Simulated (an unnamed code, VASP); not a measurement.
## One calculation of Cu, two programs

Contents of INCAR:

```
ALGO = Fast
EDIFF = 1E-6
ENCUT = 520
GGA = PS
ISIF = 2
ISMEAR = 0
LASPH = True
LCHARG = False
LREAL = False
LWAVE = False
NBANDS = 12
NELM = 80
PREC = Accurate
SIGMA = 0.15
```

KPOINTS

```
k-points
0
Gamma
  22 22 22
```

The input POSCAR:

```
Cu
1.0
   -0.1247149552      1.8707243280      1.7816422171
    1.6925601062     -0.1247149552      1.7816422171
    1.5678451510      1.7460093728      0.0000000000
Cu
1
Direct
    0.0000000000      0.0000000000      0.0000000000
```

Input for the unnamed code:

```yaml
crystal:
  lattice:
    - [-0.1247149552, 1.870724328, 1.7816422171]
    - [1.6925601062, -0.1247149552, 1.7816422171]
    - [1.567845151, 1.7460093728, 0.0]
  atoms:
    - { symbol: Cu, position: [0.0, 0.0, 0.0] }
basis:
  ecutwfc: 520.0
kpoints:
  mp_grid: { grid: [22, 22, 22] }
hamiltonian:
  xc: pbesol
  pseudopotentials: { kind: paw, paw: { folder: soft_1 } }
scf:
  occupations: { method: gaussian, width: 0.15 }
output:
  forces: true
  stress: true
  eigenvalues: true
```

Change from the starting cell: engineering shear strain xy -0.1400, strain +e along x and -e along y -0.0500.

Alike in both runs: task single point; functional PBEsol; k mesh 22 × 22 × 22; occupations gaussian, width 0.15 eV; no spin polarisation.

|  | VASP | unnamed code |
| --- | --- | --- |
| version | VASP 6.6.1 | unnamed code |
| potentials or method | VASP PAW PBE potentials, release 64 (Cu) | scalar-relativistic, plane waves, PAW |
| plane-wave cutoff (eV) | 520 | 520 |
| valence electrons in the cell | 11 | 19 |

```csv
,VASP,unnamed code,unnamed code less VASP
gap on the k mesh at the Fermi level (eV),none,none,-
pressure (GPa),5.5,4.4,-1.09
"traceless stress, the component that is largest in VASP (GPa)",13.87,13.89,+0.019
```

VASP's potentials were made for PBE, not for PBEsol, and the unnamed code warns of the same on its side. A gap of «none» marks a metal or a gap that the smearing closes. VASP's potentials hold 11 valence electrons a cell and the unnamed code's 19, so a difference there can come from the potentials and not from the codes.

How long it took:

|  | unnamed code | VASP |
| --- | --- | --- |
| wall time | 64 s | not given |
| run on | 1 thread | 1 core |
| processor | Arm Neoverse N1 | AMD EPYC 7R13 (Zen 3) |
| launch command | `dft run input.yaml --threads 1 --pin off --max-ram 2048MiB --backend cpu --events-out ev --progress --plain --runs-dir out` | `mpirun -np 1 vasp_std > vasp.out` |

Each time is that of a single run on a host shared with other jobs, which can slow it. A run may also have computed things that aren't shown. The unnamed code was a development build. These times show the scale of the cost.
